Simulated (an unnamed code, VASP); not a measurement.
**ZrTeSe: VASP beside the unnamed code**

INCAR

```
ALGO     = Normal         # electronic algorithm
DIPOL    = 0.5 0.5 0.290
EDIFF    = 1E-6           # SCF threshold, eV
ENCUT    = 520            # plane-wave cutoff, eV
GGA      = PE             # functional
IDIPOL   = 3            
ISIF     = 2              # what is computed and relaxed
ISMEAR   = -1             # smearing method
LASPH    = T              # aspherical terms in the spheres
LCHARG   = T              # write CHGCAR
LDIPOL   = T            
LELF     = T              # ELF
LREAL    = F              # projectors in reciprocal space
LVACPOTAV= T            
LVHAR    = T            
LWAVE    = F              # write WAVECAR
NBANDS   = 19             # bands
NELM     = 100            # most SCF steps
PREC     = Accurate       # precision mode
SIGMA    = 0.02           # smearing width, eV
```

Contents of KPOINTS:

```
k-points
0
Gamma
  6 6 1
```

POSCAR

```
ZrTeSe
1.0
    3.9220391721      0.0000000000      0.0000000000
   -1.9610195861      3.3965855577      0.0000000000
    0.0000000000      0.0000000000     31.0863133048
Zr Se Te
1 1 1
Direct
    0.0000000000      0.0000000000      0.2937718991
    0.3333333333      0.6666666667      0.3404669892
    0.6666666667      0.3333333333      0.2343105513
```

Input for the unnamed code:

```yaml
crystal:
  lattice:
    - [3.9220391721, 0.0, 0.0]
    - [-1.9610195861, 3.3965855577, 0.0]
    - [0.0, 0.0, 31.0863133048]
  atoms:
    - { symbol: Zr, position: [0.0, 0.0, 0.2937718991] }
    - { symbol: Se, position: [0.3333333333, 0.6666666667, 0.3404669892] }
    - { symbol: Te, position: [0.6666666667, 0.3333333333, 0.2343105513] }
  periodic: [true, true, false]
kpoints:
  mp_grid: { grid: [6, 6, 1] }
hamiltonian:
  xc: pbe
scf:
  occupations: { method: fermi_dirac, width: 0.02 }
  n_extra_bands: 4
output:
  forces: true
  stress: true
  eigenvalues: true
```

Alike in both runs: task single point; functional PBE; k mesh 6 × 6 × 1; occupations fermi-dirac, width 0.02 eV; no spin polarisation.

```csv
,VASP,unnamed code
version,VASP 6.6.1,unnamed code
potentials or method,"VASP PAW PBE potentials, release 64 (Zr_sv, Se, Te)","plane waves, PAW"
plane-wave cutoff (eV),520,420
valence electrons in the cell,24,44
```

The unnamed code gave:

| Quantity | Value |
| --- | --- |
| rms of the force components (eV/Å) | 0.100 |

Task: Estimate VASP's values.

Result: rms of the force components (eV/Å): 0.107.

Atom by atom the forces differ by 0.008 eV/Å (rms over components). VASP's potentials hold 24 valence electrons a cell and the unnamed code's 44, so a difference there can come from the potentials and not from the codes.

Spin-orbit coupling is off throughout.

Cost of the runs:

- unnamed code: 4.4 s of wall time on 4 threads of an Arm Neoverse N1, started by `dft run input.yaml --threads 4 --pin off --max-ram 4608MiB --backend cpu --events-out ev --progress --plain --runs-dir out`.

Each time is that of a single run on a shared host, so it is rough. A time includes anything else that the run computed. The unnamed code was a development build.
